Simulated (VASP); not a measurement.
# HfB3 (Pm-3m) in VASP: further runs

HfB3 is run at these levels: PBE; tasks: electric field gradients, vibrations by perturbation theory.

All numbers are computed with VASP 6.6.1; they aren't measurements. Logs are shortened: lines on timing, memory, paths and dates and some standing lists are left out, and cuts for length are marked.

## Step 1: The cell of the first run

Symmetry: Pm-3m, No. 221, cubic system. The conventional cell has a = 3.392 Å, b = 3.392 Å, c = 3.392 Å, α = 90.00°, β = 90.00°, γ = 90.00°. Hf (site symmetry m-3m) has 12 B at 2.40 Å within 3.2 Å. Within 3.2 Å of B (site symmetry 4/mmm) lie 4 Hf at 2.40 Å and 8 B at 2.40 Å.

## Step 2: Electric field gradients, PBE

File INCAR:

```
PREC = Accurate ; ENCUT = 520
EDIFF = 1E-8 ; ISMEAR = -1
SIGMA = 0.15 ; LREAL = F
LASPH = T ; NELM = 80
ALGO = Normal ; ISIF = 2
LWAVE = F ; LCHARG = F
GGA = PE ; LEFG = T
NBANDS = 18
```

File KPOINTS:

```
Automatic mesh
0
Gamma
  12 12 12
```

File POSCAR:

```
HfB3
1.0
    3.3920245134      0.0000000000      0.0000000000
    0.0000000000      3.3920245134      0.0000000000
    0.0000000000      0.0000000000      3.3920245134
Hf B
1 3
Direct
    0.0000000000      0.0000000000      0.0000000000
    0.5000000000      0.5000000000      0.0000000000
    0.5000000000      0.0000000000      0.5000000000
    0.0000000000      0.5000000000      0.5000000000
```

Potentials or basis: VASP PAW PBE potentials, release 64 (Hf_pv, B).

On the command line:

```
$ cat potpaw_PBE.64/Hf_pv/POTCAR potpaw_PBE.64/B/POTCAR > POTCAR
$ mpirun -np 1 vasp_std > vasp.out
```

OUTCAR:

```text
PREC = Accurate
   ENCUT = 520
   EDIFF = 1E-8
   ISMEAR = -1
   LREAL = F
   LASPH = T
   NELM = 80
   ISIF = 2
   GGA = PE

 ion  position               nearest neighbor table
   1  0.000  0.000  0.000-   2 2.40   3 2.40   4 2.40   3 2.40   4 2.40   2 2.40   4 2.40   4 2.40
                             2 2.40   3 2.40   3 2.40   2 2.40
   2  0.500  0.500  0.000-   1 2.40   1 2.40   1 2.40   1 2.40
   3  0.500  0.000  0.500-   1 2.40   1 2.40   1 2.40   1 2.40
   4  0.000  0.500  0.500-   1 2.40   1 2.40   1 2.40   1 2.40

  LATTYP: Found a simple cubic cell.
 ALAT       =     3.3920245134

  Lattice vectors:

 A1 = (   3.3920245134,   0.0000000000,   0.0000000000)
 A2 = (   0.0000000000,   3.3920245134,   0.0000000000)
 A3 = (   0.0000000000,   0.0000000000,   3.3920245134)

Analysis of symmetry for initial positions (statically):
=====================================================================
 Subroutine PRICEL returns:
 Original cell was already a primitive cell.

 Routine SETGRP: Setting up the symmetry group for a
 simple cubic supercell.

 Subroutine GETGRP returns: Found 48 space group operations
 (whereof 48 operations were pure point group operations)
 out of a pool of 48 trial point group operations.

The static configuration has the point symmetry O_h .

Analysis of symmetry for dynamics (positions and initial velocities):
=====================================================================
 Subroutine PRICEL returns:
 Original cell was already a primitive cell.

 Routine SETGRP: Setting up the symmetry group for a
 simple cubic supercell.

 Subroutine GETGRP returns: Found 48 space group operations
 (whereof 48 operations were pure point group operations)
 out of a pool of 48 trial point group operations.

The dynamic configuration has the point symmetry O_h .

 Subroutine INISYM returns: Found 48 space group operations
 (whereof 48 operations are pure point group operations),
 and found     1 'primitive' translations

----------------------------------------------------------------------------------------

                                     Primitive cell

  volume of cell :      39.0281

  direct lattice vectors                    reciprocal lattice vectors
     3.392024513  0.000000000  0.000000000     0.294809190  0.000000000  0.000000000
     0.000000000  3.392024513  0.000000000     0.000000000  0.294809190  0.000000000
     0.000000000  0.000000000  3.392024513     0.000000000  0.000000000  0.294809190

  length of vectors
     3.392024513  3.392024513  3.392024513     0.294809190  0.294809190  0.294809190

  position of ions in fractional coordinates (direct lattice)
     0.000000000  0.000000000  0.000000000
     0.500000000  0.500000000  0.000000000
     0.500000000  0.000000000  0.500000000
     0.000000000  0.500000000  0.500000000

  ion indices of the primitive-cell ions
   primitive index   ion index
                 1           1
                 2           2
                 3           3
                 4           4

----------------------------------------------------------------------------------------

 KPOINTS: Automatic mesh

Automatic generation of k-mesh.
 Grid dimensions read from file:
 generate k-points for:   12   12   12

 Generating k-lattice:

  Cartesian coordinates                     Fractional coordinates (reciprocal lattice)
     0.024567433  0.000000000  0.000000000     0.083333333  0.000000000  0.000000000
     0.000000000  0.024567433  0.000000000     0.000000000  0.083333333  0.000000000
     0.000000000  0.000000000  0.024567433     0.000000000  0.000000000  0.083333333

  Length of vectors
     0.024567433  0.024567433  0.024567433
[... 39 lines left out ...]
   dimension x,y,z NGX =    28 NGY =   28 NGZ =   28
   dimension x,y,z NGXF=    56 NGYF=   56 NGZF=   56
   ions per type =               1   3
   NGX,Y,Z   is equivalent  to a cutoff of  13.72, 13.72, 13.72 a.u.
   NGXF,Y,Z  is equivalent  to a cutoff of  27.45, 27.45, 27.45 a.u.
 SYSTEM =  unknown system
   PREC   = accura    normal or accurate (medium, high low for compatibility)
   ISTART =      0    job   : 0-new  1-cont  2-samecut
   ICHARG =      2    charge: 1-file 2-atom 10-const
   ISPIN  =      1    spin polarized calculation?
   LNONCOLLINEAR =      F non collinear calculations
   LSORBIT =      F    spin-orbit coupling
   LASPH  =      T    aspherical Exc in radial PAW
   ENCUT  =  520.0 eV  38.22 Ry    6.18 a.u.   6.31  6.31  6.31*2*pi/ulx,y,z
   NELM   =     80;   NELMIN=  2; NELMDL= -5     # of ELM steps
   EDIFF  = 0.1E-07   stopping-criterion for ELM
   LREAL  =      F    real-space projection
   EDIFFG = 0.1E-06   stopping-criterion for IOM
   NSW    =      0    number of steps for IOM
   IBRION =     -1    ionic relax: 0-MD 1-quasi-New 2-CG
   NFREE  =      0    steps in history (QN), initial steepest desc. (CG)
   ISIF   =      2    stress and relaxation
   ISYM   =      2    0-nonsym 1-usesym 2-fastsym
   POTIM  = 0.5000    time-step for ionic-motion
   TEBEG  =    0.0;   TEEND  =   0.0 temperature during run
   PSTRESS=    0.0 pullay stress
   NELECT =      19.0000    total number of electrons
   NUPDOWN=      -1.0000    fix difference up-down
   EMIN   =  10.00;   EMAX   =-10.00  energy-range for DOS
   EFERMI =   0.00;   METHOD = LEGACY
   ISMEAR =    -1;   SIGMA  =   0.15  broadening in eV -4-tet -1-fermi 0-gaus
   EFERMI_NEDOS =   21; number of points for ismear=-14 and -15
   IALGO  =     38    algorithm
   IMIX   =      4    mixing-type and parameters
     AMIX     =   0.40;   BMIX     =  1.00
     AMIX_MAG =   1.60;   BMIX_MAG =  1.00
  volume/ion in A,a.u.               =       9.76        65.84
  Fermi-wavevector in a.u.,A,eV,Ry     =   1.287855  2.433694 22.566230  1.658571
  Thomas-Fermi vector in A             =   2.419844
   LORBIT       =      0    0 simple, 1 ext, 2 COOP (PROOUT), +10 PAW based schemes
   GGA     = PE    functional components
   LHFCALC =     F    Hartree Fock is set to
   AEXX    =    0.0000 exact exchange contribution
   IVDW    =     0    specifies the selected vdW correction
   LEPSILON=     F    determine dielectric tensor
   LRPA    =     F    only Hartree local field effects (RPA)
 non-spin polarized calculation
  energy-cutoff  :      520.00
  volume of cell :       39.03
 maximum number of plane-waves:      1068
 NGX is ok and might be reduce to    28
   NGX = 13   NGY = 13   NGZ = 13

 number of electron      19.0000004 magnetization

 Free energy of the ion-electron system (eV)
  ---------------------------------------------------
  ext. energy  EPLUGINS =         0.00000000
  ---------------------------------------------------
  free energy    TOTEN  =       -28.26350457 eV

  energy without entropy =      -28.16062158  energy(sigma->0) =      -28.21206308

 E-fermi :   7.1285     XC(G=0): -12.3063

 val. band max:        7.1238568550   @ k =   0.5000   0.0833   0.0833
 cond. band min:       7.1521028598   @ k =   0.1667   0.1667   0.0833
 fundamental gap:      0.0282460048
 Fermi energy:         7.1284936071

 k-point     1 :       0.0000    0.0000    0.0000
  band No.  band energies     occupation
      1     -22.7663      2.00000
      2     -22.7663      2.00000
      3     -22.7663      2.00000
      4      -6.3468      2.00000
      5       2.2193      2.00000
      6       2.2193      2.00000
[... 481 lines left out ...]
      5      -1.2128      2.00000
      6       0.5256      2.00000
[... 10 lines left out ...]
     17      15.7772      0.00000
     18      16.3460      0.00000

 [... further k-points ...]

------------------------ aborting loop because EDIFF is reached ----------------------------------------

  FORCE on cell =-STRESS in cart. coord.  units (eV):
  Direction    XX          YY          ZZ          XY          YZ          ZX
  --------------------------------------------------------------------------------------
  -------------------------------------------------------------------------------------
  Total        0.2151817      0.2151817      0.2151817      0.0000000     -0.0000000     -0.0000000
  in kB        8.8336242      8.8336242      8.8336242      0.0000000     -0.0000000     -0.0000000
  external PRESSURE =       8.8336242 kB  Pullay stress =       0.0000000 kB

 VOLUME and BASIS-vectors are now :
 -----------------------------------------------------------------------------
  energy-cutoff  :      520.00
  volume of cell :       39.03
      direct lattice vectors                 reciprocal lattice vectors
     3.392024513  0.000000000  0.000000000     0.294809190  0.000000000  0.000000000
     0.000000000  3.392024513  0.000000000     0.000000000  0.294809190  0.000000000
     0.000000000  0.000000000  3.392024513     0.000000000  0.000000000  0.294809190

 POSITION                                       TOTAL-FORCE (eV/Angst)
 -----------------------------------------------------------------------------------
      0.00000      0.00000      0.00000         0.000000      0.000000      0.000000
      1.69601      1.69601      0.00000         0.000000      0.000000      0.000000
      1.69601      0.00000      1.69601         0.000000      0.000000      0.000000
      0.00000      1.69601      1.69601         0.000000      0.000000      0.000000
 -----------------------------------------------------------------------------------
    total drift:                               -0.000000     -0.000000     -0.000000

  FREE ENERGIE OF THE ION-ELECTRON SYSTEM (eV)
  ---------------------------------------------------
  free  energy   TOTEN  =       -28.2635045671 eV

  energy  without entropy=      -28.1606215831  energy(sigma->0) =      -28.21206308

 Electric field gradients (V/A^2)
---------------------------------------------------------------------
 ion       V_xx      V_yy      V_zz      V_xy      V_xz      V_yz
---------------------------------------------------------------------
   1      -0.000    -0.000     0.000     0.000     0.000    -0.000
   2      -7.733    -7.733    15.465     0.000    -0.000     0.000
   3      -7.733    15.465    -7.733     0.000    -0.000    -0.000
   4      15.465    -7.733    -7.733     0.000     0.000     0.000
---------------------------------------------------------------------

 Electric field gradients after diagonalization (V/A^2)
 (convention: |V_zz| > |V_xx| > |V_yy|)
----------------------------------------------------------------------
 ion       V_xx      V_yy      V_zz     asymmetry (V_yy - V_xx)/ V_zz
----------------------------------------------------------------------
   1      -0.000    -0.000     0.000       0.208
   2      -7.733    -7.733    15.465       0.000
   3      -7.733    -7.733    15.465       0.000
   4      -7.733    -7.733    15.465       0.000
----------------------------------------------------------------------

           NMR quadrupolar parameters

 Cq : quadrupolar parameter    Cq=e*Q*V_zz/h
 eta: asymmetry parameters     (V_yy - V_xx)/ V_zz
 Q  : nuclear electric quadrupole moment in mb (millibarn)
----------------------------------------------------------------------
 ion       Cq(MHz)       eta       Q (mb)
----------------------------------------------------------------------
   1       0.000       0.208       1.000
   2       0.037       0.000       1.000
   3       0.037       0.000       1.000
   4       0.037       0.000       1.000
----------------------------------------------------------------------
```

Wall time 69 s (1 thread of Intel Xeon Platinum 8259CL at 2.50GHz (Skylake/Cascade Lake), shared host); peak memory 0.2 GiB.

What came out:

* Free energy: -28.2635 eV
* Pressure: 0.9 GPa
* Band gap on the k mesh: zero (an odd number of electrons rules out a gap without spin polarisation)
* Largest electric field gradient by atom: Hf -0.0; B +15.5 V/Å²

Electric field gradients, principal values (V/Å²):
```csv
atom,least,middle,greatest (by size)
1 Hf,0.000,0.000,0.000
2 B,-7.733,-7.733,15.465
3 B,-7.733,-7.733,15.465
4 B,-7.733,-7.733,15.465
```

Caveat: without QUAD_EFG the Cq values of the log hold for a quadrupole moment of 1 mb, not for the nuclei; spin-orbit coupling is left out, which moves the levels of the heavy elements; an odd number of electrons without spin polarisation forces a metal; a magnetic or distorted state may lie lower.

## Step 3: Vibrations by perturbation theory, PBE

File INCAR:

```
PREC = Accurate ; ENCUT = 520
EDIFF = 1E-8 ; ISMEAR = -1
SIGMA = 0.15 ; LREAL = F
LASPH = T ; NELM = 100
ALGO = Normal ; ISIF = 2
LWAVE = F ; LCHARG = F
GGA = PE ; NBANDS = 18
IBRION = 8 ; NSW = 1
```

File KPOINTS:

```
regular mesh
0
Gamma
  12 12 12
```

POSCAR is that of step 2.

Potentials or basis: VASP PAW PBE potentials, release 64 (Hf_pv, B).

On the command line:

```
$ cat potpaw_PBE.64/Hf_pv/POTCAR potpaw_PBE.64/B/POTCAR > POTCAR
$ mpirun -np 1 vasp_std > vasp.out
```

OUTCAR:

```text
PREC = Accurate
   ENCUT = 520
   EDIFF = 1E-8
   ISMEAR = -1
   LREAL = F
   LASPH = T
   NELM = 100
   ISIF = 2
   GGA = PE
   IBRION = 8
   NSW = 1

 ion  position               nearest neighbor table
   1  0.000  0.000  0.000-   2 2.40   3 2.40   4 2.40   3 2.40   4 2.40   2 2.40   4 2.40   4 2.40
                             2 2.40   3 2.40   3 2.40   2 2.40
   2  0.500  0.500  0.000-   1 2.40   1 2.40   1 2.40   1 2.40
   3  0.500  0.000  0.500-   1 2.40   1 2.40   1 2.40   1 2.40
   4  0.000  0.500  0.500-   1 2.40   1 2.40   1 2.40   1 2.40

  LATTYP: Found a simple cubic cell.
 ALAT       =     3.3920245134
[... 786 lines left out ...]
  4Z     0.000000    0.000000   11.430304    0.000000    0.000000   -2.280371    0.000000    0.000000   -0.023175    0.000000    0.000000   -9.126758

 Eigenvectors and eigenvalues of the dynamical matrix
 ----------------------------------------------------

   1 f  =   15.972513 THz   100.358262 2PiTHz  532.785701 cm-1    66.056978 meV
             X         Y         Z           dx          dy          dz
      0.000000  0.000000  0.000000    -0.014025   -0.013199    0.359561
      1.696012  1.696012  0.000000     0.025295    0.023805   -0.163537
      1.696012  0.000000  1.696012     0.025295    0.006003   -0.648502
      0.000000  1.696012  1.696012     0.006379    0.023805   -0.648502
[... 71 lines left out ...]
  12 f/i=   12.448274 THz    78.214814 2PiTHz  415.229733 cm-1    51.481902 meV
             X         Y         Z           dx          dy          dz
      0.000000  0.000000  0.000000    -0.118551   -0.100531    0.000000
      1.696012  1.696012  0.000000    -0.125203   -0.106171    0.000000
      1.696012  0.000000  1.696012    -0.125203    0.621005    0.000000
      0.000000  1.696012  1.696012     0.732323   -0.106171    0.000000

--------------------------------------------------------------------------------------------------------

 ELASTIC MODULI CONTR FROM IONIC RELAXATION (kBar)
 Direction    XX          YY          ZZ          XY          YZ          ZX
 --------------------------------------------------------------------------------
 XX           0.0000      0.0000      0.0000      0.0000      0.0000      0.0000
 YY           0.0000      0.0000      0.0000      0.0000      0.0000      0.0000
 ZZ           0.0000      0.0000      0.0000      0.0000      0.0000      0.0000
 XY           0.0000      0.0000      0.0000      0.0000      0.0000      0.0000
 YZ           0.0000      0.0000      0.0000      0.0000      0.0000      0.0000
 ZX           0.0000      0.0000      0.0000      0.0000      0.0000      0.0000
 --------------------------------------------------------------------------------
```

stdout:

```text
POSCAR found type information on POSCAR HfB
 POSCAR found :  2 types and       4 ions
 scaLAPACK will be used
 LDA part: xc-table for (Slater+PW92), standard interpolation
 POSCAR, INCAR and KPOINTS ok, starting setup
 FFT: planning ... GRIDC
 FFT: planning ... GRID_SOFT
 FFT: planning ... GRID
 WAVECAR not read
 entering main loop
 Linear response reoptimize wavefunctions to high precision
 Linear response DOF=           3
 Linear response progress:
 first order change of Fermi-energy  -0.55217E-03
 force on displaced ion       1 direction 1 : -21.423   0.000   0.000
 Linear response progress:
 first order change of Fermi-energy   0.33677E-04
 force on displaced ion       2 direction 1 :  -9.127   0.000   0.000
 Linear response progress:
 first order change of Fermi-energy   0.77301E-04
 force on displaced ion       2 direction 3 :  -0.000  -0.000   6.017
 Linear response finished
```

Run time: 17 min. Hardware: 1 thread of Intel Xeon Platinum 8259CL at 2.50GHz (Skylake/Cascade Lake), shared host; peak memory 0.57 GiB.

What came out:

- Highest phonon frequency at Γ: 533 cm⁻¹
- Most unstable mode: 415i cm⁻¹

Phonon frequencies in cm⁻¹ (negative: imaginary):
```csv
q point,frequencies
"(0.000, 0.000, 0.000)",-415 -415 -415 0 0 0 479 479 479 533 533 533
```

Caveat: some modes are imaginary; spin-orbit coupling is left out, which moves the levels of the heavy elements.

The gap in the log of VASP goes by the Fermi energy; the results here count the filled bands.